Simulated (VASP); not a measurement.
Here is a VASP 6.6.1 calculation.

Contents of INCAR:

```
SYSTEM = ZnS
  PREC = Accurate
  ENCUT = 500
  EDIFF = 1E-6
  ISMEAR = 0
  SIGMA = 0.01
  LREAL = .False.
  LASPH = .True.
  NELM = 120
  ALGO = Normal
  ISIF = 2
  LWAVE = .False.
  LCHARG = .False.
  GGA = CA
  NBANDS = 16
  GGA_COMPAT = .False.
```

KPOINTS

```
regular mesh
0
Gamma
  6 6 6
  0 0 0
```

POSCAR

```
ZnS
1.0
    0.0000000000      2.6654820099      2.6654820099
    2.6654820099      0.0000000000      2.6654820099
    2.6654820099      2.6654820099      0.0000000000
Zn S
1 1
Direct
    0.2500000000      0.2500000000      0.2500000000
    0.0000000000      0.0000000000      0.0000000000
```

Potentials or basis: VASP PAW LDA potentials, release 64 (Zn, S).

The run is started by

```bash
$ cat potpaw_LDA.64/Zn/POTCAR potpaw_LDA.64/S/POTCAR > POTCAR
$ mpirun -np 1 vasp_std > vasp.out
```

Problem. Predict the pressure.

Solution. -1.4 GPa.

Problem. Estimate the band gap on the k mesh.

Solution. 2.07 eV.

A hybrid or GW would open this gap; LDA tends to underestimate it.

Time and hardware: the LDA single point behind this (2 atoms in its input) needed 6 s (wall time) on one MPI rank of Intel Xeon 8481C. The host was shared with other jobs, which can slow a run.
